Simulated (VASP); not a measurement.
Write the native input for VASP 6.6.1 that does the following.

| Property | Result |
| --- | --- |
| Task | single point |
| Functional | PBEsol |
| Potentials or basis | VASP PAW PBE potentials, release 64 (Ba_sv, Te) |
| Cutoff | 520 eV |
| k mesh | 6 × 6 × 6 |
| Occupations | gaussian, width 0.05 eV |
| Spin | no spin polarisation |
| Dipole correction | no |
| Further INCAR settings | ALGO = Normal; EDIFF = 1e-07; NBANDS = 15 |

The structure of BaTe lies in POSCAR:

```
BaTe
1.0
    3.9214687200      0.0000000000      0.0000000000
    0.0000000000      3.9214687200      0.0000000000
    0.0000000000      0.0000000000      4.6034632800
Ba Te
1 1
Direct
    0.0000000000      0.0000000000      0.0000000000
    0.5000000000      0.5000000000      0.5000000000
```

This cell differs from its parent crystal: strain -0.080 along x and y, +0.080 along z.

One way to write it, as run:

INCAR

```
PREC = Accurate
ENCUT = 520
EDIFF = 1E-7
ISMEAR = 0
SIGMA = 0.05
LREAL = False
LASPH = True
NELM = 60
ALGO = Normal
ISIF = 2
LWAVE = False
LCHARG = True
GGA = PS
LELF = True
LVHAR = True
NBANDS = 15
```

KPOINTS

```
Automatic mesh
0
Gamma
  6 6 6
```

Potentials or basis: VASP PAW PBE potentials, release 64 (Ba_sv, Te).

Command:

```console
$ cat potpaw_PBE.64/Ba_sv/POTCAR potpaw_PBE.64/Te/POTCAR > POTCAR
$ mpirun -np 1 vasp_std > vasp.out
```

It gave:

```yaml
Pressure: 1.1 GPa
Band_gap_on_the_k_mesh: zero (bands 8 and 9 overlap by 0.42 eV)
```

Caveat: the cell differs from its parent crystal (strain -0.080 along x and y, +0.080 along z); the stress differs along the axes, from -7 to 5 GPa; semilocal functionals underestimate gaps, and a narrow one can read as zero; the PAW data sets were made with another functional, which shifts forces and pressure a little; spin-orbit coupling is left out, which moves the levels of the heavy elements.

Run time: 31 s on 1 thread of Intel(R) Xeon(R) Platinum 8488C (Sapphire Rapids), on a shared host, peak memory 0.19 GiB.
